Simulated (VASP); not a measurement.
# CuNi4P2Pd9 in VASP: notebook

Runs on CuNi4P2Pd9. Level: PBE. Tasks: single point.

Program: VASP 6.6.1. These are calculated values, not measurements. Logs are shortened: lines on timing, memory, paths and dates and some standing lists are left out, and cuts for length are marked.

## Step 1: The cell of the first run

The cell holds a disordered packing, 16 atoms: a = 6.101 Å, b = 6.401 Å, c = 5.973 Å, α = 86.70°, β = 88.82°, γ = 88.13°.

## Step 2: Single point, PBE

INCAR reads:

```
PREC = Accurate
ENCUT = 520
EDIFF = 1E-6
ISMEAR = -1
SIGMA = 0.1491
LREAL = Auto
LASPH = True
NELM = 80
ALGO = Normal
ISIF = 2
LWAVE = False
LCHARG = True
GGA = PE
LELF = True
LVHAR = True
NBANDS = 90
ISYM = 0
```

KPOINTS reads:

```
Automatic mesh
0
Gamma
  1 1 1
  0.25 0.25 0.25
```

POSCAR reads:

```
CuNi4P2Pd9
1.0
    6.1000500000      0.1012340000      0.0604580000
    0.1012340000      6.3978840000      0.1773740000
    0.0604580000      0.1773740000      5.9702840000
Pd Ni P Cu
9 4 2 1
Direct
    0.6525003917      0.1198509868      0.6339771579
    0.6706576275      0.5133162158      0.1499038288
    0.3473416121      0.2733154925      0.3711333261
    0.7373086542      0.8524411680      0.9343397891
    0.4216109548      0.8485782595      0.2752509805
    0.3748114306      0.1996056156      0.9400518977
    0.6138933550      0.5660410642      0.6054159681
    0.9811079080      0.4556484584      0.8540571920
    0.1328277656      0.0293651223      0.6320129645
    0.7202546866      0.1814801823      0.1389300704
    0.0556122820      0.0533482233      0.0843832898
    0.1713394328      0.6541694425      0.5049241393
    0.9405341613      0.3360369357      0.4137620539
    0.4376410373      0.8315509253      0.7150511742
    0.0596049293      0.6741260183      0.1251360868
    0.8499792360      0.8282935755      0.3962699615
```

Potentials or basis: VASP PAW PBE potentials, release 64 (Pd, Ni, P, Cu).

The run is started by

```console
> cat potpaw_PBE.64/Pd/POTCAR potpaw_PBE.64/Ni/POTCAR potpaw_PBE.64/P/POTCAR potpaw_PBE.64/Cu/POTCAR > POTCAR
> mpirun -np 1 vasp_std > vasp.out
```

OUTCAR:

```text
PREC = Accurate
   ENCUT = 520
   EDIFF = 1E-6
   ISMEAR = -1
   LREAL = Auto
   LASPH = True
   NELM = 80
   ISIF = 2
   GGA = PE
   ISYM = 0

 ion  position               nearest neighbor table
   1  0.653  0.120  0.634-  14 2.32   4 2.46   6 2.53  13 2.57   3 2.59  16 2.65   7 2.85   9 2.97
                            10 2.98  10 3.10   5 3.21   9 3.24   8 3.33
   2  0.671  0.513  0.150-  10 2.14   4 2.50  13 2.50   8 2.60  15 2.62   5 2.72   7 2.77   3 2.80
                            16 2.82   6 3.08   7 3.27
   3  0.347  0.273  0.371-  13 2.51   9 2.52   1 2.59   6 2.65  10 2.71  12 2.78   2 2.80   5 2.83
                            11 2.94   7 2.95   6 3.41
   4  0.737  0.852  0.934-  14 2.28   1 2.46  10 2.49   2 2.50  15 2.50  11 2.57   5 2.77  16 2.85
                             7 2.89   8 2.96   6 3.08   9 3.18
   5  0.422  0.849  0.275-  12 2.37  14 2.63  15 2.70   2 2.72  16 2.72   4 2.77  11 2.78   3 2.83
                             7 2.84  10 2.92   6 2.93   9 3.00   1 3.21
   6  0.375  0.200  0.940-  11 2.32  10 2.44   1 2.53   3 2.65   9 2.68  14 2.79   8 2.90   5 2.93
                             2 3.08   4 3.08   7 3.35   3 3.41
   7  0.614  0.566  0.605-  14 2.11  16 2.51  13 2.71   8 2.76   2 2.77  12 2.81   5 2.84   1 2.85
                             4 2.89   3 2.95   2 3.27   6 3.35
   8  0.981  0.456  0.854-  15 2.27   2 2.60  12 2.65   7 2.76  13 2.80  10 2.87  11 2.88   6 2.90
                             4 2.96   9 3.20   1 3.33
   9  0.133  0.029  0.632-  14 2.26   3 2.52  13 2.56  12 2.56  16 2.66   6 2.68  11 2.75   1 2.97
                             5 3.00   4 3.18   8 3.20   1 3.24
  10  0.720  0.181  0.139-   2 2.14  11 2.20  13 2.42   6 2.44   4 2.49   3 2.71  16 2.76   8 2.87
                             5 2.92   1 2.98   1 3.10
  11  0.056  0.053  0.084-  10 2.20   6 2.32  15 2.43   4 2.57  16 2.61   9 2.75   5 2.78  13 2.81
                             8 2.88   3 2.94
  12  0.171  0.654  0.505-  16 2.31   5 2.37  15 2.38  14 2.42   9 2.56  13 2.60   8 2.65   3 2.78
                             7 2.81
  13  0.941  0.336  0.414-  10 2.42   2 2.50   3 2.51   9 2.56   1 2.57  12 2.60   7 2.71  15 2.79
                             8 2.80  11 2.81
  14  0.438  0.832  0.715-   7 2.11   9 2.26   4 2.28   1 2.32  12 2.42   5 2.63   6 2.79
  15  0.060  0.674  0.125-   8 2.27  16 2.29  12 2.38  11 2.43   4 2.50   2 2.62   5 2.70  13 2.79

  16  0.850  0.828  0.396-  15 2.29  12 2.31   7 2.51  11 2.61   1 2.65   9 2.66   5 2.72  10 2.76
                             2 2.82   4 2.85

IMPORTANT INFORMATION: All symmetrisations will be switched off!
NOSYMM: (Re-)initialisation of all symmetry stuff for point group C_1.

----------------------------------------------------------------------------------------

                                     Primitive cell

  volume of cell :     232.7304

  direct lattice vectors                    reciprocal lattice vectors
     6.100050000  0.101234000  0.060458000     0.163991124 -0.002550900 -0.001584868
     0.101234000  6.397884000  0.177374000    -0.002550900  0.156470203 -0.004622816
     0.060458000  0.177374000  5.970284000    -0.001584868 -0.004622816  0.167649610

  length of vectors
     6.101189515  6.401142830  5.973224234     0.164018620  0.156559260  0.167720822

  position of ions in fractional coordinates (direct lattice)
     0.652500392  0.119850987  0.633977158
     0.670657627  0.513316216  0.149903829
     0.347341612  0.273315492  0.371133326
     0.737308654  0.852441168  0.934339789
     0.421610955  0.848578260  0.275250980
     0.374811431  0.199605616  0.940051898
     0.613893355  0.566041064  0.605415968
     0.981107908  0.455648458  0.854057192
     0.132827766  0.029365122  0.632012964
     0.720254687  0.181480182  0.138930070
     0.055612282  0.053348223  0.084383290
     0.171339433  0.654169442  0.504924139
     0.940534161  0.336036936  0.413762054
     0.437641037  0.831550925  0.715051174
     0.059604929  0.674126018  0.125136087
     0.849979236  0.828293575  0.396269962

  ion indices of the primitive-cell ions
   primitive index   ion index
                 1           1
                 2           2
                 3           3
                 4           4
                 5           5
                 6           6
                 7           7
                 8           8
                 9           9
                10          10
                11          11
                12          12
                13          13
                14          14
                15          15
                16          16

----------------------------------------------------------------------------------------

 KPOINTS: Automatic mesh

Automatic generation of k-mesh.
 Grid dimensions read from file:
 generate k-points for:    1    1    1

 Generating k-lattice:

  Cartesian coordinates                     Fractional coordinates (reciprocal lattice)
     0.163991124 -0.002550900 -0.001584868     1.000000000 -0.000000000 -0.000000000
    -0.002550900  0.156470203 -0.004622816    -0.000000000  1.000000000  0.000000000
    -0.001584868 -0.004622816  0.167649610     0.000000000  0.000000000  1.000000000

  Length of vectors
     0.164018620  0.156559260  0.167720822

  Shift w.r.t. Gamma in fractional coordinates (k-lattice)
     0.250000000  0.250000000  0.250000000

 Subroutine IBZKPT returns following result:
 ===========================================

 Found      1 irreducible k-points:

 Following reciprocal coordinates:
            Coordinates               Weight
  0.250000  0.250000  0.250000      2.000000
   k-points           NKPTS =      1   k-points in BZ     NKDIM =      1   number of bands    NBANDS=     90
   number of dos      NEDOS =    301   number of ions     NIONS =     16
   total plane-waves  NPLWV = 110592
   dimension x,y,z NGX =    48 NGY =   48 NGZ =   48
   dimension x,y,z NGXF=    96 NGYF=   96 NGZF=   96
   ions per type =               9   4   2   1
   NGX,Y,Z   is equivalent  to a cutoff of  13.08, 12.47, 13.36 a.u.
   NGXF,Y,Z  is equivalent  to a cutoff of  26.16, 24.93, 26.72 a.u.
 SYSTEM =  unknown system
   PREC   = accura    normal or accurate (medium, high low for compatibility)
   ISTART =      0    job   : 0-new  1-cont  2-samecut
   ICHARG =      2    charge: 1-file 2-atom 10-const
   ISPIN  =      1    spin polarized calculation?
   LNONCOLLINEAR =      F non collinear calculations
   LSORBIT =      F    spin-orbit coupling
   LASPH  =      T    aspherical Exc in radial PAW
   ENCUT  =  520.0 eV  38.22 Ry    6.18 a.u.  11.34 11.90 11.11*2*pi/ulx,y,z
   NELM   =     80;   NELMIN=  2; NELMDL= -5     # of ELM steps
   EDIFF  = 0.1E-05   stopping-criterion for ELM
   LREAL  =      T    real-space projection
   EDIFFG = 0.1E-04   stopping-criterion for IOM
   NSW    =      0    number of steps for IOM
   IBRION =     -1    ionic relax: 0-MD 1-quasi-New 2-CG
   NFREE  =      0    steps in history (QN), initial steepest desc. (CG)
   ISIF   =      2    stress and relaxation
   ISYM   =      0    0-nonsym 1-usesym 2-fastsym
   POTIM  = 0.5000    time-step for ionic-motion
   TEBEG  =    0.0;   TEEND  =   0.0 temperature during run
   PSTRESS=    0.0 pullay stress
   NELECT =     151.0000    total number of electrons
   NUPDOWN=      -1.0000    fix difference up-down
   EMIN   =  10.00;   EMAX   =-10.00  energy-range for DOS
   EFERMI =   0.00;   METHOD = LEGACY
   ISMEAR =    -1;   SIGMA  =   0.15  broadening in eV -4-tet -1-fermi 0-gaus
   EFERMI_NEDOS =   21; number of points for ismear=-14 and -15
   IALGO  =     38    algorithm
   IMIX   =      4    mixing-type and parameters
     AMIX     =   0.40;   BMIX     =  1.00
     AMIX_MAG =   1.60;   BMIX_MAG =  1.00
  volume/ion in A,a.u.               =      14.55        98.16
  Fermi-wavevector in a.u.,A,eV,Ry     =   1.417260  2.678232 27.329002  2.008625
  Thomas-Fermi vector in A             =   2.538508
   LORBIT       =      0    0 simple, 1 ext, 2 COOP (PROOUT), +10 PAW based schemes
   GGA     = PE    functional components
   LHFCALC =     F    Hartree Fock is set to
   AEXX    =    0.0000 exact exchange contribution
   IVDW    =     0    specifies the selected vdW correction
   LEPSILON=     F    determine dielectric tensor
   LRPA    =     F    only Hartree local field effects (RPA)
 non-spin polarized calculation
  energy-cutoff  :      520.00
  volume of cell :      232.73
 maximum number of plane-waves:      6273
 NGX is ok and might be reduce to    48
   NGX = 23   NGY = 23   NGZ = 23

 number of electron     151.0000006 magnetization

 Free energy of the ion-electron system (eV)
  ---------------------------------------------------
  ext. energy  EPLUGINS =         0.00000000
  ---------------------------------------------------
  free energy    TOTEN  =       -81.66983192 eV

  energy without entropy =      -80.32733154  energy(sigma->0) =      -80.99858173

 E-fermi :   8.7161     XC(G=0): -12.4069

 val. band max:        8.6719352345   @ k =   0.2500   0.2500   0.2500
 cond. band min:       8.7499349901   @ k =   0.2500   0.2500   0.2500
 fundamental gap:      0.0779997555
 Fermi energy:         8.7160874040

 k-point     1 :       0.2500    0.2500    0.2500
  band No.  band energies     occupation
      1      -3.3523      2.00000
      2      -2.7321      2.00000
      3       1.9634      2.00000
      4       2.2860      2.00000
      5       2.5411      2.00000
      6       2.7711      2.00000
      7       3.0488      2.00000
      8       3.3447      2.00000
      9       3.6530      2.00000
     10       3.8103      2.00000
     11       3.9208      2.00000
     12       4.0198      2.00000
     13       4.1200      2.00000
     14       4.2817      2.00000
     15       4.4028      2.00000
     16       4.4555      2.00000
     17       4.5691      2.00000
     18       4.5890      2.00000
     19       4.6561      2.00000
     20       4.7374      2.00000
     21       4.8382      2.00000
     22       4.9007      2.00000
     23       4.9614      2.00000
     24       5.0057      2.00000
     25       5.0899      2.00000
     26       5.2027      2.00000
     27       5.2593      2.00000
     28       5.3305      2.00000
     29       5.4337      2.00000
     30       5.5064      2.00000
     31       5.5514      2.00000
     32       5.6595      2.00000
     33       5.7216      2.00000
     34       5.7543      2.00000
     35       5.8377      2.00000
     36       5.8752      2.00000
     37       6.0043      2.00000
     38       6.0215      2.00000
     39       6.1477      2.00000
     40       6.1861      2.00000
     41       6.3351      2.00000
     42       6.3552      2.00000
     43       6.4039      2.00000
     44       6.5132      2.00000
     45       6.5371      2.00000
     46       6.5916      2.00000
     47       6.7022      2.00000
     48       6.7665      2.00000
     49       6.8113      1.99999
     50       6.8797      1.99999
     51       6.9576      1.99998
     52       7.0125      1.99998
     53       7.1252      1.99995
     54       7.1691      1.99994
     55       7.2184      1.99991
     56       7.2634      1.99988
     57       7.3230      1.99982
     58       7.4285      1.99964
     59       7.5415      1.99924
     60       7.5881      1.99896
     61       7.6298      1.99863
     62       7.7493      1.99695
     63       7.7929      1.99592
     64       7.8870      1.99234
     65       7.9283      1.98990
     66       7.9673      1.98691
     67       8.0076      1.98288
     68       8.0759      1.97305
     69       8.1231      1.96320
     70       8.2263      1.92780
     71       8.3049      1.88069
     72       8.3195      1.86924
     73       8.3984      1.78774
     74       8.5069      1.60538
     75       8.5822      1.42102
     76       8.6719      1.14699
     77       8.7499      0.88698
     78       8.8637      0.54191
     79       9.2607      0.05053
     80       9.6758      0.00320
     81       9.8212      0.00121
     82      10.1033      0.00018
     83      10.2908      0.00005
     84      10.9458      0.00000
     85      11.6023      0.00000
     86      12.4196      0.00000
     87      12.8658      0.00000
 [bands above 87 left out]

------------------------ aborting loop because EDIFF is reached ----------------------------------------

  FORCE on cell =-STRESS in cart. coord.  units (eV):
  Direction    XX          YY          ZZ          XY          YZ          ZX
  --------------------------------------------------------------------------------------
  -------------------------------------------------------------------------------------
  Total       12.6053546     15.3150906      5.8296387     -3.4929768     -6.0531160     -6.9078514
  in kB       86.7785723    105.4331061     40.1327639    -24.0465700    -41.6712407    -47.5554635
  external PRESSURE =      77.4481474 kB  Pullay stress =       0.0000000 kB

 VOLUME and BASIS-vectors are now :
 -----------------------------------------------------------------------------
  energy-cutoff  :      520.00
  volume of cell :      232.73
      direct lattice vectors                 reciprocal lattice vectors
     6.100050000  0.101234000  0.060458000     0.163991124 -0.002550900 -0.001584868
     0.101234000  6.397884000  0.177374000    -0.002550900  0.156470203 -0.004622816
     0.060458000  0.177374000  5.970284000    -0.001584868 -0.004622816  0.167649610

 POSITION                                       TOTAL-FORCE (eV/Angst)
 -----------------------------------------------------------------------------------
      4.03075      0.94530      3.84573         1.043753      1.143521     -2.382954
      4.15207      3.37862      1.02656        -1.546466      2.137197      1.193231
      2.16891      1.84963      2.28525         0.227830      1.193137     -0.700283
      4.64040      5.69419      5.77405         1.649166     -0.882996      0.691514
      2.67439      5.52061      1.81933        -0.032681      0.998910     -0.410297
      2.36341      1.48174      5.67044        -0.024823      1.331661     -0.289789
      3.83868      3.79100      3.75202         0.584307     -2.158076      0.210133
      6.08257      3.16599      5.23910         1.014801     -1.209156     -0.969264
      0.85144      0.31342      3.78654        -1.428386     -0.257578      1.036587
      4.42036      1.25865      0.90519        -0.293031     -2.828932      0.546131
      0.34974      0.36191      0.51662         0.136131     -1.081238      0.791023
      1.14193      4.29221      3.14093        -0.026907     -1.798559      0.213596
      5.79634      2.31853      2.58674         0.438980      0.427856      0.266820
      2.79704      5.49130      4.44301        -1.276886      1.586915     -0.547722
      0.43940      4.34121      0.87027         0.130258      0.540448      0.721701
      5.29272      5.45566      2.56415        -0.596046      0.856890     -0.370427
 -----------------------------------------------------------------------------------
    total drift:                               -0.005239      0.004283     -0.006325

  FREE ENERGIE OF THE ION-ELECTRON SYSTEM (eV)
  ---------------------------------------------------
  free  energy   TOTEN  =       -81.6698319195 eV

  energy  without entropy=      -80.3273315382  energy(sigma->0) =      -80.99858173
```

Run time: 1.9 min. Hardware: 1 thread of Intel Xeon Platinum 8488C (Sapphire Rapids), shared host; peak memory 0.33 GiB.

Results:

| Item | Value |
| --- | --- |
| Free energy | -81.6698 eV |
| Pressure | 7.7 GPa |
| Largest force | 2.896 eV/Å |
| Band gap on the k mesh | zero (an odd number of electrons rules out a gap without spin polarisation) |

Forces on the atoms (eV/Å):
```
Pd   1.044  1.144 -2.383
Pd  -1.546  2.137  1.193
Pd   0.228  1.193 -0.700
Pd   1.649 -0.883  0.692
Pd  -0.033  0.999 -0.410
Pd  -0.025  1.332 -0.290
Pd   0.584 -2.158  0.210
Pd   1.015 -1.209 -0.969
Pd  -1.428 -0.258  1.037
Ni  -0.293 -2.829  0.546
Ni   0.136 -1.081  0.791
Ni  -0.027 -1.799  0.214
Ni   0.439  0.428  0.267
P   -1.277  1.587 -0.548
P    0.130  0.540  0.722
Cu  -0.596  0.857 -0.370
```

Caveat: the k points lie up to 1.05 Å⁻¹ apart, too coarse for converged energies and pressures of a metal; the atoms stand as in a frame of molecular dynamics. Spin polarisation is off, so any magnetic state and its effect on volume and gap are missing.

## Step 3: Single point, PBE

INCAR reads:

```
SYSTEM = CuNi4P2Pd9
ALGO = Normal
EDIFF = 1E-6
ENCUT = 520
GGA = PE
ISIF = 2
ISMEAR = -1
ISYM = 0
LASPH = .True.
LCHARG = .False.
LREAL = Auto
LWAVE = .False.
NBANDS = 90
NELM = 80
PREC = Accurate
SIGMA = 0.0827
```

KPOINTS is that of step 2.

POSCAR reads:

```
CuNi4P2Pd9
1.0
    6.1000500000      0.1012340000      0.0604580000
    0.1012340000      6.3978840000      0.1773740000
    0.0604580000      0.1773740000      5.9702840000
Pd Ni P Cu
9 4 2 1
Direct
    0.6872761947      0.1577485152      0.6068565868
    0.5944909204      0.5067781912      0.1470521324
    0.3409950177      0.2740508775      0.3525600496
    0.7648857210      0.8420952056      0.9221143825
    0.4172439853      0.8801240992      0.2408009621
    0.3843183927      0.2232556168      0.9220538147
    0.6194552313      0.5599989040      0.5968802707
    0.9718304468      0.4525270980      0.8322067314
    0.1016347328      0.0331694138      0.6746199973
    0.7435010585      0.1664413643      0.1244143566
    0.0643676510      0.0393679519      0.1154972878
    0.1503770819      0.6479772379      0.5128345968
    0.9791555508      0.3714673110      0.4221949192
    0.4424151021      0.8775178828      0.6223512333
    0.0687674809      0.6625631105      0.1558935867
    0.8620809873      0.8512212800      0.4309824766
```

Potentials or basis: VASP PAW PBE potentials, release 64 (Pd, Ni, P, Cu).

The run is started by

```console
> cat potpaw_PBE.64/Pd/POTCAR potpaw_PBE.64/Ni/POTCAR potpaw_PBE.64/P/POTCAR potpaw_PBE.64/Cu/POTCAR > POTCAR
> mpirun -np 1 vasp_std > vasp.out
```

It took 2.1 min on 1 thread of Intel Xeon Platinum 8488C (Sapphire Rapids), shared host; peak memory 0.33 GiB.

Results (log left out):

```yaml
Free_energy: -82.0650 eV
Pressure: 4.9 GPa
Largest_force: 3.218 eV/Å
Band_gap_on_the_k_mesh: zero (an odd number of electrons rules out a gap without spin polarisation)
```

Forces in eV/Å, atoms in the order of the input:
```
Pd  -0.991 -0.476 -0.261
Pd   0.992  1.527 -0.897
Pd   0.099 -0.900  1.137
Pd   0.323 -1.006 -0.063
Pd   0.452 -0.361  0.298
Pd  -0.200  0.446 -0.599
Pd  -0.740  0.741  0.565
Pd   0.583 -0.921  1.520
Pd   0.904  0.504  0.352
Ni  -1.431  0.509  0.505
Ni   1.279 -0.834 -0.025
Ni   3.114  0.734  0.347
Ni  -1.987 -0.427 -1.438
P    0.004  0.141  0.422
P   -0.494  0.163 -0.402
Cu  -1.907  0.158 -1.461
```

Stress tensor (GPa, compression positive):
```
 8.76 -2.39 -2.36
-2.39  6.25 -0.21
-2.36 -0.21 -0.20
```

Levels at points of the mesh, in eV from the Fermi level:
| k point | band 72 | band 73 | band 74 | band 75 | band 76 | band 77 | band 78 | band 79 |
| --- | --- | --- | --- | --- | --- | --- | --- | --- |
| (0.25, 0.25, 0.25) | -0.33 | -0.28 | -0.20 | -0.14 | 0.02 | 0.10 | 0.15 | 0.57 |

Caveat: the k points lie up to 1.05 Å⁻¹ apart, too coarse for converged energies and pressures of a metal; the atoms stand as in a frame of molecular dynamics. Spin polarisation is off, so any magnetic state and its effect on volume and gap are missing.

[end of part 1 of 2]

The gap in the log of VASP goes by the Fermi energy; the results here count the filled bands.